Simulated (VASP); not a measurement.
# ScB2P3 (P3m1) in VASP: further runs, part 2 of 2

VASP 6.6.1.

### Step 3. Relaxation of cell and atoms, PBE

This run uses another cell than the first one, of 14.86 Å³/atom.

Contents of INCAR:

```
SYSTEM = ScB2P3
ALGO = Normal
EDIFF = 1E-6
EDIFFG = -0.08
ENCUT = 600
GGA = PE
IBRION = 2
ISIF = 3
ISMEAR = 0
LASPH = .TRUE.
LCHARG = .FALSE.
LREAL = .FALSE.
LWAVE = .FALSE.
NELM = 80
NSW = 36
PREC = Accurate
SIGMA = 0.2
```

Contents of KPOINTS:

```
k-points
0
G
  5 5 2
  0 0 0
```

Contents of POSCAR:

```
ScB2P3
1.0
    3.4500000000      0.0000000000      0.0000000000
   -1.7250000000      2.9877876400      0.0000000000
    0.0000000000      0.0000000000      8.6500000000
Sc B P
1 2 3
Direct
    0.0000000000      0.0000000000      0.9700000000
    0.0000000000      0.0000000000      0.6900000000
    0.3333333300      0.6666666700      0.3900000000
    0.0000000000      0.0000000000      0.4600000000
    0.3333333300      0.6666666700      0.1600000000
    0.6666666700      0.3333333300      0.7700000000
```

Potentials or basis: VASP PAW PBE potentials, release 64 (Sc_sv, B, P).

Started as:

```bash
$ cat potpaw_PBE.64/Sc_sv/POTCAR potpaw_PBE.64/B/POTCAR potpaw_PBE.64/P/POTCAR > POTCAR
$ mpirun -np 1 vasp_std > vasp.out
```

OUTCAR:

```text
SYSTEM = ScB2P3
   EDIFF = 1E-6
   EDIFFG = -0.08
   ENCUT = 600
   GGA = PE
   IBRION = 2
   ISIF = 3
   ISMEAR = 0
   LASPH = .TRUE.
   LREAL = .FALSE.
   NELM = 80
   NSW = 36
   PREC = Accurate

 ion  position               nearest neighbor table
   1  0.000  0.000  0.970-   2 2.42   5 2.58   5 2.58   5 2.58   6 2.64   6 2.64   6 2.64
   2  0.000  0.000  0.690-   4 1.99   6 2.11   6 2.11   6 2.11   1 2.42
   3  0.333  0.667  0.390-   5 1.99   4 2.08   4 2.08   4 2.08
   4  0.000  0.000  0.460-   2 1.99   3 2.08   3 2.08   3 2.08
   5  0.333  0.667  0.160-   3 1.99   1 2.58   1 2.58   1 2.58
   6  0.667  0.333  0.770-   2 2.11   2 2.11   2 2.11   1 2.64   1 2.64   1 2.64

  LATTYP: Found a hexagonal cell.
 ALAT       =     3.4500000000
 C/A-ratio  =     2.5072463768

  Lattice vectors:

 A1 = (   3.4500000000,   0.0000000000,   0.0000000000)
 A2 = (  -1.7250000000,   2.9877876400,   0.0000000000)
 A3 = (   0.0000000000,   0.0000000000,   8.6500000000)

Analysis of symmetry for initial positions (statically):
=====================================================================
 Subroutine PRICEL returns:
 Original cell was already a primitive cell.

 Routine SETGRP: Setting up the symmetry group for a
 hexagonal supercell.

 Subroutine GETGRP returns: Found  6 space group operations
 (whereof  6 operations were pure point group operations)
 out of a pool of 24 trial point group operations.

The static configuration has the point symmetry C_3v.

Analysis of symmetry for dynamics (positions and initial velocities):
=====================================================================
 Subroutine PRICEL returns:
 Original cell was already a primitive cell.

 Routine SETGRP: Setting up the symmetry group for a
 hexagonal supercell.

 Subroutine GETGRP returns: Found  6 space group operations
 (whereof  6 operations were pure point group operations)
 out of a pool of 24 trial point group operations.

The dynamic configuration has the point symmetry C_3v.

 Subroutine INISYM returns: Found  6 space group operations
 (whereof  6 operations are pure point group operations),
 and found     1 'primitive' translations

----------------------------------------------------------------------------------------

                                     Primitive cell

  volume of cell :      89.1631

  direct lattice vectors                    reciprocal lattice vectors
     3.450000000  0.000000000  0.000000000     0.289855072  0.167347904  0.000000000
    -1.725000000  2.987787640  0.000000000     0.000000000  0.334695809  0.000000000
     0.000000000  0.000000000  8.650000000     0.000000000  0.000000000  0.115606936

  length of vectors
     3.450000000  3.449999997  8.650000000     0.334695808  0.334695809  0.115606936

  position of ions in fractional coordinates (direct lattice)
     0.000000000  0.000000000  0.970000000
     0.000000000  0.000000000  0.690000000
     0.333333330  0.666666670  0.390000000
     0.000000000  0.000000000  0.460000000
     0.333333330  0.666666670  0.160000000
     0.666666670  0.333333330  0.770000000

  ion indices of the primitive-cell ions
   primitive index   ion index
                 1           1
                 2           2
                 3           3
                 4           4
                 5           5
                 6           6

----------------------------------------------------------------------------------------

 KPOINTS: k-points

Automatic generation of k-mesh.
 Grid dimensions read from file:
 generate k-points for:    5    5    2

 Generating k-lattice:

  Cartesian coordinates                     Fractional coordinates (reciprocal lattice)
     0.057971014  0.033469581  0.000000000     0.200000000 -0.000000000  0.000000000
     0.000000000  0.066939162  0.000000000     0.000000000  0.200000000  0.000000000
     0.000000000  0.000000000  0.057803468     0.000000000  0.000000000  0.500000000

  Length of vectors
     0.066939162  0.066939162  0.057803468

  Shift w.r.t. Gamma in fractional coordinates (k-lattice)
     0.000000000  0.000000000  0.000000000

 Subroutine IBZKPT returns following result:
 ===========================================

 Found     10 irreducible k-points:

 Following reciprocal coordinates:
            Coordinates               Weight
  0.000000  0.000000  0.000000      1.000000
  0.200000  0.000000  0.000000      6.000000
  0.400000  0.000000  0.000000      6.000000
  0.200000  0.200000  0.000000      6.000000
  0.400000  0.200000  0.000000      6.000000
  0.000000  0.000000  0.500000      1.000000
  0.200000  0.000000  0.500000      6.000000
  0.400000  0.000000  0.500000      6.000000
  0.200000  0.200000  0.500000      6.000000
  0.400000  0.200000  0.500000      6.000000
   k-points           NKPTS =     10   k-points in BZ     NKDIM =     10   number of bands    NBANDS=     20
   number of dos      NEDOS =    301   number of ions     NIONS =      6
   total plane-waves  NPLWV =  54880
   dimension x,y,z NGX =    28 NGY =   28 NGZ =   70
   dimension x,y,z NGXF=    56 NGYF=   56 NGZF=  140
   ions per type =               1   2   3
   NGX,Y,Z   is equivalent  to a cutoff of  13.49, 13.49, 13.45 a.u.
   NGXF,Y,Z  is equivalent  to a cutoff of  26.98, 26.98, 26.91 a.u.
 SYSTEM =  ScB2P3
   PREC   = accura    normal or accurate (medium, high low for compatibility)
   ISTART =      0    job   : 0-new  1-cont  2-samecut
   ICHARG =      2    charge: 1-file 2-atom 10-const
   ISPIN  =      1    spin polarized calculation?
   LNONCOLLINEAR =      F non collinear calculations
   LSORBIT =      F    spin-orbit coupling
   LASPH  =      T    aspherical Exc in radial PAW
   ENCUT  =  600.0 eV  44.10 Ry    6.64 a.u.   6.89  6.89 17.28*2*pi/ulx,y,z
   NELM   =     80;   NELMIN=  2; NELMDL= -5     # of ELM steps
   EDIFF  = 0.1E-05   stopping-criterion for ELM
   LREAL  =      F    real-space projection
   EDIFFG = -.8E-01   stopping-criterion for IOM
   NSW    =     36    number of steps for IOM
   IBRION =      2    ionic relax: 0-MD 1-quasi-New 2-CG
   NFREE  =      1    steps in history (QN), initial steepest desc. (CG)
   ISIF   =      3    stress and relaxation
   ISYM   =      2    0-nonsym 1-usesym 2-fastsym
   POTIM  = 0.5000    time-step for ionic-motion
   TEBEG  =    0.0;   TEEND  =   0.0 temperature during run
   PSTRESS=    0.0 pullay stress
   NELECT =      32.0000    total number of electrons
   NUPDOWN=      -1.0000    fix difference up-down
   EMIN   =  10.00;   EMAX   =-10.00  energy-range for DOS
   EFERMI =   0.00;   METHOD = LEGACY
   ISMEAR =     0;   SIGMA  =   0.20  broadening in eV -4-tet -1-fermi 0-gaus
   EFERMI_NEDOS =   21; number of points for ismear=-14 and -15
   IALGO  =     38    algorithm
   IMIX   =      4    mixing-type and parameters
     AMIX     =   0.40;   BMIX     =  1.00
     AMIX_MAG =   1.60;   BMIX_MAG =  1.00
  volume/ion in A,a.u.               =      14.86       100.28
  Fermi-wavevector in a.u.,A,eV,Ry     =   1.163402  2.198511 18.415546  1.353504
  Thomas-Fermi vector in A             =   2.299952
   LORBIT       =      0    0 simple, 1 ext, 2 COOP (PROOUT), +10 PAW based schemes
   GGA     = PE    functional components
   LHFCALC =     F    Hartree Fock is set to
   AEXX    =    0.0000 exact exchange contribution
   IVDW    =     0    specifies the selected vdW correction
   LEPSILON=     F    determine dielectric tensor
   LRPA    =     F    only Hartree local field effects (RPA)
 conjugate gradient relaxation of ions
 non-spin polarized calculation
 Gauss-broadening in eV      SIGMA  =   0.20
  energy-cutoff  :      600.00
  volume of cell :       89.16
 maximum number of plane-waves:      2988
 NGX is ok and might be reduce to    28
   NGX = 13   NGY = 13   NGZ = 35

--------------------------------------- Ionic step        1  -------------------------------------------

 number of electron      32.0000001 magnetization

 Free energy of the ion-electron system (eV)
  ---------------------------------------------------
  ext. energy  EPLUGINS =         0.00000000
  ---------------------------------------------------
  free energy    TOTEN  =       -38.19056443 eV

  energy without entropy =      -38.13816434  energy(sigma->0) =      -38.16436439

------------------------ aborting loop because EDIFF is reached ----------------------------------------

  FORCE on cell =-STRESS in cart. coord.  units (eV):
  Direction    XX          YY          ZZ          XY          YZ          ZX
  --------------------------------------------------------------------------------------
  -------------------------------------------------------------------------------------
  Total       -5.2273706     -5.2273706      0.0137568      0.0000000      0.0000000      0.0000000
  in kB      -93.9309994    -93.9309992      0.2471967      0.0000000      0.0000000      0.0000000
  external PRESSURE =     -62.5382673 kB  Pullay stress =       0.0000000 kB
[... 265 lines left out ...]
  energy  without entropy=      -38.5963852174  energy(sigma->0) =      -38.62101684

--------------------------------------- Ionic step        8  -------------------------------------------

 number of electron      32.0000000 magnetization

 Free energy of the ion-electron system (eV)
  ---------------------------------------------------
  ext. energy  EPLUGINS =         0.00000000
  ---------------------------------------------------
  free energy    TOTEN  =       -38.64776633 eV

  energy without entropy =      -38.59856880  energy(sigma->0) =      -38.62316756

 E-fermi :   7.3993     XC(G=0): -10.8890

 val. band max:        7.2943142528   @ k =   0.0000   0.0000   0.0000
 cond. band min:       7.4671428554   @ k =   0.4000   0.0000   0.0000
 fundamental gap:      0.1728286026
 Fermi energy:         7.3993281640

 k-point     1 :       0.0000    0.0000    0.0000
  band No.  band energies     occupation
      1     -41.7897      2.00000
      2     -20.5219      2.00000
      3     -20.3236      2.00000
      4     -20.3236      2.00000
      5      -8.0799      2.00000
      6      -6.5925      2.00000
[... 12 lines left out ...]
     19       9.3724      0.00000
[... 239 lines left out ...]
  FREE ENERGIE OF THE ION-ELECTRON SYSTEM (eV)
  ---------------------------------------------------
  free  energy   TOTEN  =       -38.6477663271 eV

  energy  without entropy=      -38.5985688026  energy(sigma->0) =      -38.62316756

 reached required accuracy - stopping structural energy minimisation
```

OSZICAR:

```text
N       E                     dE             d eps       ncg     rms          rms(c)
DAV:   1     0.274069017423E+03    0.27407E+03   -0.14868E+04   400   0.166E+03
DAV:   2    -0.153596791332E+01   -0.27560E+03   -0.26942E+03   400   0.434E+02
DAV:   3    -0.383630350291E+02   -0.36827E+02   -0.34227E+02   640   0.123E+02
[... 71 lines left out ...]
DAV:   3    -0.386478254084E+02    0.22176E-03   -0.94636E-04   580   0.194E-01    0.682E-02
DAV:   4    -0.386477754073E+02    0.50001E-04   -0.27128E-04   608   0.165E-01    0.420E-02
DAV:   5    -0.386477642890E+02    0.11118E-04   -0.53849E-05   520   0.522E-02    0.198E-02
DAV:   6    -0.386477653536E+02   -0.10646E-05   -0.70398E-06   528   0.237E-02    0.972E-03
DAV:   7    -0.386477663271E+02   -0.97354E-06   -0.88753E-07   316   0.827E-03
   8 F= -.38647766E+02 E0= -.38623168E+02  d E =-.211786E-02
```

Run time: 68 s. Hardware: 1 thread of AMD EPYC 9R45 (Zen 5), shared host; peak memory 0.21 GiB.

Results:

```yaml
Free_energy: -38.6478 eV
Relaxed_volume: 13.72 Å³/atom
Relaxed_cell: a = 3.253 Å, b = 3.253 Å, c = 8.979 Å, α = 90.00°, β = 90.00°, γ = 120.00°
Space_group_after_relaxing_to_0.1_Å: P3m1 (No. 156)
Energy_gained_by_relaxing: 76.2 meV/atom
Ionic_steps: 8
Pressure_after_relaxing: 0.1 GPa
Largest_force_after_relaxing: 0.049 eV/Å
Band_gap_on_the_k_mesh: zero (bands 16 and 17 overlap by 0.84 eV)
```

Forces in eV/Å, atoms in the order of the input:
```
Sc   0.000  0.000 -0.018
B    0.000  0.000  0.042
B    0.000  0.000 -0.035
P    0.000  0.000  0.020
P    0.000  0.000  0.040
P    0.000  0.000 -0.049
```

Step by step:
| step | energy change (eV) | largest force (eV/Å) | pressure (GPa) | volume (Å³) |
| --- | --- | --- | --- | --- |
| 1 | 0.0000 | 0.9640 | -6.25 | 89.16 |
| 2 | -0.3157 | 0.9624 | 2.86 | 81.83 |
| 3 | -0.3165 | 0.9745 | 3.43 | 81.46 |
| 4 | -0.4398 | 0.4864 | 0.49 | 82.18 |
| 5 | -0.4414 | 0.5182 | 0.20 | 82.26 |
| 6 | -0.4551 | 0.2156 | -0.28 | 82.55 |
| 7 | -0.4551 | 0.2143 | -0.29 | 82.56 |
| 8 | -0.4572 | 0.0488 | 0.12 | 82.30 |

Final structure:
```
CELL_PARAMETERS angstrom
3.25329 0.00000 0.00000
-1.62664 2.81743 0.00000
0.00000 0.00000 8.97915
ATOMIC_POSITIONS crystal
Sc 0.00000 0.00000 0.97368
B 0.00000 0.00000 0.68069
B 0.33333 0.66667 0.39120
P 0.00000 0.00000 0.46250
P 0.33333 0.66667 0.17473
P 0.66667 0.33333 0.75720
```

Caveat: the k points lie up to 0.45 Å⁻¹ apart in the final cell, too coarse for converged energies and pressures of a metal; the relaxation stopped at a loose force limit of 0.08 eV/Å, so its end isn't a converged minimum.

The gap in the log of VASP goes by the Fermi energy; the results here count the filled bands.